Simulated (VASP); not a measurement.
Write the native input for VASP 6.6.1 that does the following.

- Task: single point
- Functional: PBE
- Dispersion: D3(BJ)
- Potentials or basis: VASP PAW PBE potentials, release 64 (Zr_sv, O, Ba_sv, Al)
- Cutoff: 520 eV
- k mesh: 8 × 8 × 1
- Occupations: methfessel-paxton, width 0.1 eV
- Spin: no spin polarisation
- Dipole correction: yes
- Further INCAR settings: ALGO = Normal; EDIFF = 1e-06; NBANDS = 80; NELMDL = -8

The structure of Ba2Zr3Al8O8 (an interface model) lies in POSCAR:

```
Ba2Zr3Al8O8
1.0
    4.2028681579      0.0000000000      0.0000000000
    0.0000000000      4.2028681579      0.0000000000
    0.0000000000      0.0000000000     28.0725279859
Zr O Ba Al
3 8 2 8
Direct
    0.5000000000      0.5000000000      0.2214648001
    0.5000000000      0.5000000000      0.3681340433
    0.5000000000      0.5000000000      0.5167380169
    0.0000000000      0.5000000000      0.2201170846
    0.5000000000      0.0000000000      0.2201170846
    0.5000000000      0.5000000000      0.2921145949
    0.0000000000      0.5000000000      0.3680660730
    0.5000000000      0.0000000000      0.3680660730
    0.5000000000      0.5000000000      0.4422703583
    0.0000000000      0.5000000000      0.5162437612
    0.5000000000      0.0000000000      0.5162437612
    0.0000000000      0.0000000000      0.2888797483
    0.0000000000      0.0000000000      0.4413116470
    0.5000000000      0.0000000000      0.5851237125
    0.0000000000      0.5000000000      0.5851237125
    0.0000000000      1.0000000000      0.6462026231
    0.5000000000      0.5000000000      0.6447426542
    0.5000000000      1.0000000000      0.7083622311
    0.0000000000      0.5000000000      0.7083622311
    0.0000000000      1.0000000000      0.7749181280
    0.5000000000      0.5000000000      0.7749052105
```

One way to write it, as run:

INCAR

```
SYSTEM = Ba2Zr3Al8O8
  PREC = Accurate
  ENCUT = 520
  EDIFF = 1E-6
  ISMEAR = 1
  SIGMA = 0.1
  LREAL = .False.
  LASPH = .True.
  NELM = 120
  ALGO = Normal
  ISIF = 2
  LWAVE = .False.
  LCHARG = .False.
  LDIPOL = .True.
  IDIPOL = 3
  DIPOL = 0.5 0.5 0.486
  GGA = PE
  IVDW = 12
  NBANDS = 80
  GGA_COMPAT = .False.
  NELMDL = -8
```

KPOINTS

```
regular mesh
0
Gamma
  8 8 1
  0 0 0
```

Potentials or basis: VASP PAW PBE potentials, release 64 (Zr_sv, O, Ba_sv, Al).

The run is started by

```console
$ cat potpaw_PBE.64/Zr_sv/POTCAR potpaw_PBE.64/O/POTCAR potpaw_PBE.64/Ba_sv/POTCAR potpaw_PBE.64/Al/POTCAR > POTCAR
$ mpirun -np 1 vasp_std > vasp.out
```

It gave:

The largest force is 0.098 eV/Å and the band gap on the k mesh is zero (bands 64 and 65 overlap by 0.38 eV). The dispersion energy per atom is -0.245 eV.

Caveat: spin-orbit coupling is left out, which moves the levels of the heavy elements.

It took 54 min on 1 thread of AMD EPYC 9755 128-Core Processor (shared host), peak memory 0.75 GiB.
